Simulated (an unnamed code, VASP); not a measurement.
## Bi in VASP and in the unnamed code

```
Bi
1.0
    -4.50531    4.50531    1.49490
     4.50531   -4.50531    1.49490
     4.33501    4.33501   -1.49490
Bi
1
Direct
  0.00000 0.00000 0.00000
```

Alike in both runs: task single point; functional PBE; k mesh 14 × 14 × 14; occupations gaussian, width 0.1 eV; no spin polarisation.

|  | VASP | unnamed code |
| --- | --- | --- |
| version | VASP 6.6.1 | unnamed code |
| potentials or method | VASP PAW PBE potentials, release 64 (Bi_d) | scalar-relativistic, plane waves, PAW |
| plane-wave cutoff (eV) | 520 | 420 |
| valence electrons in the cell | 15 | 15 |

```tsv
	VASP	unnamed code	unnamed code less VASP
gap on the k mesh at the Fermi level (eV)	none	none	-
pressure (GPa)	-1.2	-1.2	+0.03
traceless stress, the component that is largest in VASP (GPa)	-2.13	-2.12	+0.009
```

A gap of «none» marks a metal or a gap that the smearing closes. With one functional, cell and mesh, what is left measures potentials, basis and numerics.

Spin-orbit coupling is off throughout.

Run times:

- unnamed code: 16 s of wall time on 1 thread (processor not recorded), started by `dft run input.yaml --threads 1 --pin off --max-ram 1331MiB --backend cpu --events-out ev --progress --plain --runs-dir out`.

Each time is that of a single run on a host shared with other jobs, which can slow it. A run may also have computed things that aren't shown. The unnamed code was a development build.
